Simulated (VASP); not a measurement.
Wanted: the native input for a VASP 6.6.1 run.

| Quantity | Value |
| --- | --- |
| Task | relaxation of shape and atoms at fixed volume |
| Functional | PBE |
| Potentials or basis | VASP PAW PBE potentials, release 64 (Ra_sv, P, Cl) |
| Cutoff | 500 eV |
| k mesh | 6 × 6 × 6 |
| Occupations | gaussian, width 0.05 eV |
| Spin | no spin polarisation |
| Dipole correction | no |
| Further INCAR settings | ALGO = Normal; EDIFF = 1e-07; IBRION = 2; EDIFFG = -0.01; NSW = 60; ISIF = 4 |

The structure of Ra2PCl lies in POSCAR:

```
Ra2PCl
1.0
    2.4000201860      1.3856523004      7.9101952136
   -2.4000201860      1.3856523004      7.9101952136
    0.0000000000     -2.7713046009      7.9101952136
Ra P Cl
2 1 1
Direct
    0.2403477442      0.2403477442      0.2403477442
    0.7596522558      0.7596522558      0.7596522558
    0.5000000000      0.5000000000      0.5000000000
    0.0000000000      0.0000000000      0.0000000000
```

One way to write it, as run:

INCAR

```
  ALGO = Normal
  EDIFF = 1E-7
  EDIFFG = -0.01
  ENCUT = 500
  GGA = PE
  GGA_COMPAT = False
  IBRION = 2
  ISIF = 4
  ISMEAR = 0
  LASPH = True
  LCHARG = False
  LREAL = False
  LWAVE = False
  NELM = 120
  NELMIN = 4
  NSW = 60
  PREC = Accurate
  SIGMA = 0.05
```

KPOINTS

```
k-points
0
Gamma
  6 6 6
```

Potentials or basis: VASP PAW PBE potentials, release 64 (Ra_sv, P, Cl).

Run with:

```sh
$ cat potpaw_PBE.64/Ra_sv/POTCAR potpaw_PBE.64/P/POTCAR potpaw_PBE.64/Cl/POTCAR > POTCAR
$ mpirun -np 1 vasp_std > vasp.out
```

Results of the run:

```yaml
Energy_gained_by_relaxing: 0.0 meV/atom
Ionic_steps: 2
Pressure_after_relaxing: 0.0 GPa
Largest_force_after_relaxing: 0.008 eV/Å
Band_gap_on_the_k_mesh: 1.33 eV (least direct gap 1.36 eV)
```

Caveat: spin-orbit coupling is left out, which moves the levels of the heavy elements.

Run time: 17 min on 1 thread of Intel Xeon 8259CL (shared host), peak memory 0.68 GiB.
